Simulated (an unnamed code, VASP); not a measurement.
**One calculation of Bi2Se3, two programs**

```
Bi Se
1.0
     2.19834    1.26921   10.43403
    -2.19834    1.26921   10.43403
     0.00000   -2.53842   10.43403
Bi Se
2 3
Direct
  0.39559 0.39559 0.39559
  0.60441 0.60441 0.60441
  0.00000 0.00000 0.00000
  0.22103 0.22103 0.22103
  0.77897 0.77897 0.77897
```

Change from the starting cell: strain +0.050 along x and y, +0.000 along z, atoms carried along.

Alike in both runs: task single point; functional PBE; k mesh 6 × 6 × 6; occupations gaussian, width 0.05 eV; no spin polarisation.

|  | VASP | unnamed code |
| --- | --- | --- |
| version | VASP 6.6.1 | unnamed code |
| potentials or method | VASP PAW PBE potentials, release 64 (Bi_d, Se) | scalar-relativistic, plane waves, PAW |
| plane-wave cutoff (eV) | 520 | 420 |
| valence electrons in the cell | 48 | 78 |

The unnamed code gave:

```
gap on the k mesh at the Fermi level (eV)                     : 0.51
least direct gap on the mesh (eV)                             : 0.51
pressure (GPa)                                                : -4.2
traceless stress, the component that is largest in VASP (GPa) : 1.27
rms of the force components (eV/Å)                            : 0.216
```

Which values does VASP return?

gap on the k mesh at the Fermi level (eV): 0.50; least direct gap on the mesh (eV): 0.50; pressure (GPa): -4.2; traceless stress, the component that is largest in VASP (GPa): 1.27; rms of the force components (eV/Å): 0.213.

Atom by atom the forces differ by 0.003 eV/Å (rms over components). The functional is the same, so the differences come from potentials, cutoffs and numerics. VASP's potentials hold 48 valence electrons a cell and the unnamed code's 78, so a difference there can come from the potentials and not from the codes.

Spin-orbit coupling is off throughout.

Time and hardware:

|  | VASP | unnamed code |
| --- | --- | --- |
| wall time | not given | 3.9 s |
| run on | 1 core | 2 threads |
| processor | Intel Xeon 6975P-C (Granite Rapids) | Intel Xeon 6975P-C (Granite Rapids) |
| launch command | `mpirun -np 1 vasp_std > vasp.out` | `dft run input.yaml --threads 2 --pin off --max-ram 5120MiB --backend cpu --events-out ev --progress --plain --runs-dir out` |

Each run was timed once on a shared host, so it is rough. A time includes anything else that the run computed. The unnamed code was a development build.
